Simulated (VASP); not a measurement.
# BaF2 (Fm-3m) in VASP: elastic constants with PBEsol

Aim: the elastic constants of BaF2 with PBEsol.

Program: VASP 6.6.1. These are calculated values, not measurements. Logs are shortened: lines on timing, memory, paths and dates and some standing lists are left out, and cuts for length are marked.

## Step 1: The cell of the first run

Symmetry: Fm-3m, No. 225, cubic system. The conventional cell has a = 6.138 Å, b = 6.138 Å, c = 6.138 Å, α = 90.00°, β = 90.00°, γ = 90.00°. Ba (site symmetry m-3m) has 8 F at 2.66 Å within 3.5 Å. Within 3.5 Å of F (site symmetry -43m) lie 4 Ba at 2.66 Å and 6 F at 3.07 Å.

## Step 2: Elastic constants, PBEsol

INCAR reads:

```
PREC     = Accurate       # precision mode
ENCUT    = 600            # plane-wave cutoff, eV
EDIFF    = 1E-8           # SCF threshold, eV
ISMEAR   = 0              # smearing method
SIGMA    = 0.01           # smearing width, eV
LREAL    = F              # projectors in reciprocal space
LASPH    = T              # aspherical terms in the spheres
NELM     = 120            # most SCF steps
ALGO     = Normal         # electronic algorithm
ISIF     = 3              # what is computed and relaxed
LWAVE    = F              # write WAVECAR
LCHARG   = F              # write CHGCAR
GGA      = PS             # functional
NBANDS   = 19             # bands
IBRION   = 6              # ionic algorithm
NFREE    = 2            
POTIM    = 0.015          # step
NSW      = 1              # ionic steps
GGA_COMPAT= F
```

KPOINTS reads:

```
regular mesh
0
Gamma
  6 6 6
```

POSCAR reads:

```
BaF2
1.0
    0.0000000000      3.0689010593      3.0689010593
    3.0689010593      0.0000000000      3.0689010593
    3.0689010593      3.0689010593      0.0000000000
Ba F
1 2
Direct
    0.0000000000      0.0000000000      0.0000000000
    0.2500000000      0.2500000000      0.2500000000
    0.7500000000      0.7500000000      0.7500000000
```

Potentials or basis: VASP PAW PBE potentials, release 64 (Ba_sv, F).

The run is started by

```sh
$ cat potpaw_PBE.64/Ba_sv/POTCAR potpaw_PBE.64/F/POTCAR > POTCAR
$ mpirun -np 1 vasp_std > vasp.out
```

OUTCAR:

```text
PREC = Accurate
   ENCUT = 600
   EDIFF = 1E-8
   ISMEAR = 0
   LREAL = F
   LASPH = T
   NELM = 120
   ISIF = 3
   GGA = PS
   IBRION = 6
   NFREE = 2
   POTIM = 0.015
   NSW = 1

 ion  position               nearest neighbor table
   1  0.000  0.000  0.000-   3 2.66   3 2.66   3 2.66   2 2.66   3 2.66   2 2.66   2 2.66   2 2.66

   2  0.250  0.250  0.250-   1 2.66   1 2.66   1 2.66   1 2.66
   3  0.750  0.750  0.750-   1 2.66   1 2.66   1 2.66   1 2.66

  LATTYP: Found a face centered cubic cell.
 ALAT       =     6.1378021186

  Lattice vectors:

 A1 = (   0.0000000000,   3.0689010593,   3.0689010593)
 A2 = (   3.0689010593,   0.0000000000,   3.0689010593)
 A3 = (   3.0689010593,   3.0689010593,   0.0000000000)

Analysis of symmetry for initial positions (statically):
=====================================================================
 Subroutine PRICEL returns:
 Original cell was already a primitive cell.

 Routine SETGRP: Setting up the symmetry group for a
 face centered cubic supercell.

 Subroutine GETGRP returns: Found 48 space group operations
 (whereof 48 operations were pure point group operations)
 out of a pool of 48 trial point group operations.

The static configuration has the point symmetry O_h .

Analysis of symmetry for dynamics (positions and initial velocities):
=====================================================================
 Subroutine PRICEL returns:
 Original cell was already a primitive cell.

 Routine SETGRP: Setting up the symmetry group for a
 face centered cubic supercell.

 Subroutine GETGRP returns: Found 48 space group operations
 (whereof 48 operations were pure point group operations)
 out of a pool of 48 trial point group operations.

The dynamic configuration has the point symmetry O_h .

 Subroutine INISYM returns: Found 48 space group operations
 (whereof 48 operations are pure point group operations),
 and found     1 'primitive' translations

----------------------------------------------------------------------------------------

                                     Primitive cell

  volume of cell :      57.8068

  direct lattice vectors                    reciprocal lattice vectors
     0.000000000  3.068901059  3.068901059    -0.162924770  0.162924770  0.162924770
     3.068901059  0.000000000  3.068901059     0.162924770 -0.162924770  0.162924770
     3.068901059  3.068901059  0.000000000     0.162924770  0.162924770 -0.162924770

  length of vectors
     4.340081500  4.340081500  4.340081500     0.282193980  0.282193980  0.282193980

  position of ions in fractional coordinates (direct lattice)
     0.000000000  0.000000000  0.000000000
     0.250000000  0.250000000  0.250000000
     0.750000000  0.750000000  0.750000000

  ion indices of the primitive-cell ions
   primitive index   ion index
                 1           1
                 2           2
                 3           3

----------------------------------------------------------------------------------------

 KPOINTS: regular mesh

Automatic generation of k-mesh.
 Grid dimensions read from file:
 generate k-points for:    6    6    6
[... 100 lines left out ...]
  ---------------------------------------------------
  ext. energy  EPLUGINS =         0.00000000
  ---------------------------------------------------
  free energy    TOTEN  =       -17.63915936 eV

  energy without entropy =      -17.63915936  energy(sigma->0) =      -17.63915936

------------------------ aborting loop because EDIFF is reached ----------------------------------------

  FORCE on cell =-STRESS in cart. coord.  units (eV):
  Direction    XX          YY          ZZ          XY          YZ          ZX
  --------------------------------------------------------------------------------------
  -------------------------------------------------------------------------------------
  Total        0.4363034      0.4363034      0.4363034     -0.0000000      0.0000000      0.0000000
  in kB       12.0926242     12.0926242     12.0926242     -0.0000000      0.0000000      0.0000000
  external PRESSURE =      12.0926242 kB  Pullay stress =       0.0000000 kB
[... 92 lines left out ...]
  FREE ENERGIE OF THE ION-ELECTRON SYSTEM (eV)
  ---------------------------------------------------
  free  energy   TOTEN  =       -17.6285335572 eV

  energy  without entropy=      -17.6285335572  energy(sigma->0) =      -17.62853356

[... ionic steps 4 to 14 ...]

--------------------------------------- Ionic step       15  -------------------------------------------

 number of electron      23.9999988 magnetization

------------------------ aborting loop because EDIFF is reached ----------------------------------------
[... 69 lines left out ...]
--------------------------------------- Ionic step       17  -------------------------------------------

 number of electron      23.9999993 magnetization

 Free energy of the ion-electron system (eV)
  ---------------------------------------------------
  ext. energy  EPLUGINS =         0.00000000
  ---------------------------------------------------
  free energy    TOTEN  =       -17.63878872 eV

  energy without entropy =      -17.63878872  energy(sigma->0) =      -17.63878872

 E-fermi :  -2.0214     XC(G=0):  -9.0581

 val. band max:       -2.0824628392   @ k =   0.0000  -0.1667   0.1667
 cond. band min:       4.6872730556   @ k =   0.0000   0.0000   0.0000
 fundamental gap:      6.7697358947
 Fermi energy:        -2.0213717180

 k-point     1 :       0.0000    0.0000    0.0000
  band No.  band energies     occupation
      1     -25.0736      2.00000
      2     -20.9233      2.00000
      3     -20.8365      2.00000
      4      -9.8582      2.00000
      5      -9.8551      2.00000
      6      -9.8525      2.00000
[... 505 lines left out ...]
      6      -9.9408      2.00000
[... 11 lines left out ...]
     18      10.1149      0.00000
     19      11.9518      0.00000

 [... further k-points ...]

------------------------ aborting loop because EDIFF is reached ----------------------------------------

  FORCE on cell =-STRESS in cart. coord.  units (eV):
  Direction    XX          YY          ZZ          XY          YZ          ZX
  --------------------------------------------------------------------------------------
  -------------------------------------------------------------------------------------
  Total        0.4382008      0.4382047      0.4382047      0.0000000      0.0514765      0.0000000
  in kB       12.1452110     12.1453198     12.1453198      0.0000000      1.4267267      0.0000000
  external PRESSURE =      12.1452835 kB  Pullay stress =       0.0000000 kB
[... 18 lines left out ...]
  FREE ENERGIE OF THE ION-ELECTRON SYSTEM (eV)
  ---------------------------------------------------
  free  energy   TOTEN  =       -17.6387887246 eV

  energy  without entropy=      -17.6387887246  energy(sigma->0) =      -17.63878872

 INTERNAL STRAIN TENSORS FROM STRAINED CELLS
 ============================================

 INTERNAL STRAIN TENSOR FOR ION    1 for displacements in x,y,z  (eV/Angst):
          X           Y           Z          XY          YZ          ZX
  --------------------------------------------------------------------------------
  x    -0.00000    -0.00000     0.00000     0.00000     0.00000     0.00000
  y    -0.00000     0.00000    -0.00000    -0.00000    -0.00000     0.00000
  z     0.00000    -0.00000     0.00000     0.00000    -0.00000     0.00000

 INTERNAL STRAIN TENSORS FROM DISPLACED ATOMS
 ============================================

 INTERNAL STRAIN TENSOR FOR ION    1 for displacements in x,y,z  (eV/Angst):
          X           Y           Z          XY          YZ          ZX
  --------------------------------------------------------------------------------
  x     0.00000     0.00000     0.00000     0.00000     0.00000     0.00000
  y     0.00000     0.00000     0.00000     0.00000     0.00000     0.00000
  z     0.00000     0.00000     0.00000     0.00000     0.00000     0.00000

 INTERNAL STRAIN TENSOR FOR ION    3 for displacements in x,y,z  (eV/Angst):
          X           Y           Z          XY          YZ          ZX
  --------------------------------------------------------------------------------
  x     0.00000     0.00000     0.00000     0.00000     3.43556    -0.00000
  y     0.00000     0.00000     0.00000    -0.00000     0.00000     3.43556
  z     0.00000     0.00000     0.00000     3.43556    -0.00000     0.00000

 Eigenvectors and eigenvalues of the dynamical matrix
 ----------------------------------------------------

   1 f  =    7.646714 THz    48.045720 2PiTHz  255.066920 cm-1    31.624253 meV
             X         Y         Z           dx          dy          dz
      0.000000  0.000000  0.000000     0.000000   -0.000000    0.000000
      1.534451  1.534451  1.534451     0.014627    0.706955   -0.001160
      4.603352  4.603352  4.603352    -0.014627   -0.706955    0.001160
[... 43 lines left out ...]
   9 f/i=    0.004234 THz     0.026603 2PiTHz    0.141234 cm-1     0.017511 meV
             X         Y         Z           dx          dy          dz
      0.000000  0.000000  0.000000    -0.861004    0.147811    0.139681
      1.534451  1.534451  1.534451    -0.320804    0.055073    0.052044
      4.603352  4.603352  4.603352    -0.320804    0.055073    0.052044

--------------------------------------------------------------------------------------------------------

 ELASTIC MODULI CONTR FROM IONIC RELAXATION (kBar)
 Direction    XX          YY          ZZ          XY          YZ          ZX
 --------------------------------------------------------------------------------
 XX           0.0000      0.0000      0.0000      0.0000      0.0000      0.0000
 YY           0.0000      0.0000      0.0000      0.0000      0.0000      0.0000
 ZZ           0.0000      0.0000      0.0000      0.0000      0.0000      0.0000
 XY           0.0000      0.0000      0.0000   -143.9461     -0.0000      0.0000
 YZ           0.0000      0.0000      0.0000     -0.0000   -143.9461     -0.0000
 ZX           0.0000      0.0000      0.0000      0.0000     -0.0000   -143.9461
 --------------------------------------------------------------------------------

 TOTAL ELASTIC MODULI (kBar)
 Direction    XX          YY          ZZ          XY          YZ          ZX
 --------------------------------------------------------------------------------
 XX         978.7066    492.2472    492.2472      0.0000      0.0000     -0.0000
 YY         492.2472    978.7066    492.2472     -0.0000     -0.0000      0.0000
 ZZ         492.2472    492.2472    978.7066      0.0000      0.0000      0.0000
 XY           0.0000     -0.0000      0.0000    266.0556     -0.0000      0.0000
 YZ           0.0000     -0.0000      0.0000     -0.0000    266.0556     -0.0000
 ZX          -0.0000      0.0000      0.0000      0.0000     -0.0000    266.0556
 --------------------------------------------------------------------------------
```

Wall time 4.5 min (1 thread of Intel Xeon 6975P-C (Granite Rapids), shared host); peak memory 0.34 GiB.

What came out:

```yaml
Elastic_constants_C11_C12_C44: 99, 50, 27 GPa
Voigt_bulk_modulus: 67 GPa
Highest_phonon_frequency_at_Γ_LO-TO_splitting_left_out: 255 cm⁻¹
```

Phonon frequencies in cm⁻¹ (negative: imaginary):
```
              q point                    frequencies
(0.000, 0.000, 0.000)  0 0 0 196 196 196 255 255 255
```

Elastic tensor in Voigt notation (GPa, in the Cartesian axes of the cell as first typed):
```
99 50 50  0  0  0
50 99 50  0  0  0
50 50 99  0  0  0
 0  0  0 27  0  0
 0  0  0  0 27  0
 0  0  0  0  0 27
```

Clamped-ion elastic tensor (GPa):
```
99 50 50  0  0  0
50 99 50  0  0  0
50 50 99  0  0  0
 0  0  0 41  0  0
 0  0  0  0 41  0
 0  0  0  0  0 41
```

On the elastic constants: the cell is under a pressure of 1.2 GPa, the mean of the first three numbers on the first "in kB" line of OUTCAR. By convention, VASP's IBRION = 6 tables give the curvature of the energy in logarithmic strain, while the moduli and stability follow from the slopes of stress against strain. In a stressed cell the two differ by the pressure in the nine constants of the upper-left block (C11, C12, …, C33). So 1.2 GPa was added to those nine, and the others, such as C44, are unchanged. That makes C11 99 GPa in place of 98, and the Voigt bulk modulus 67 GPa in place of 65. The table in the OUTCAR excerpt is as VASP printed it.

Caveat: the cell is under stress, which shifts elastic constants; the PAW data sets were made with another functional, which shifts forces and pressure a little; spin-orbit coupling is left out, which moves the levels of the heavy elements.
